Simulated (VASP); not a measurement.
BaH4:

```
Ba H
1.0
     2.29083    1.32261    3.53598
    -2.29083    1.32261    3.53598
     0.00000   -2.64522    3.53598
Ba H
1 4
Direct
  0.00000 0.00000 0.00000
  0.53632 0.53632 0.53632
  0.46368 0.46368 0.46368
  0.25916 0.25916 0.25916
  0.74084 0.74084 0.74084
```

Base run:

- Program: VASP 6.6.1
- Functional: PBEsol
- Potentials or basis: VASP PAW PBE potentials, release 64 (Ba_sv, H)
- Cutoff: 500 eV
- k mesh: 6 × 6 × 6
- Occupations: gaussian, width 0.02 eV
- Spin: no spin polarisation

Its results: band gap on the k mesh 2.29 eV (least direct gap 2.72 eV); pressure -1.2 GPa; largest force 0.464 eV/Å.

Task: The run is repeated on the same cell with these changes: functional from PBEsol to PBE. What comes out?

Result: Band gap on the k mesh 2.49 eV (least direct gap 2.90 eV); pressure 0.3 GPa; largest force 0.018 eV/Å.

PBE binds less tightly than PBEsol, so the same cell stands under more pressure.

Caveats: spin-orbit coupling is left out, which moves the levels of the heavy elements; the PAW data sets were made with another functional, which shifts forces and pressure a little (at least some runs).

A k mesh can miss the band edges.

Wall times with 5 atoms in the input: PBEsol single point, 21 s; PBE single point, 22 s. They ran on one MPI rank of Intel Xeon (Emerald Rapids). Launch command: `mpirun -np 1 vasp_std > vasp.out`. The times give a sense of scale, and aren't a controlled comparison. The hosts were shared with other jobs, which can slow a run.
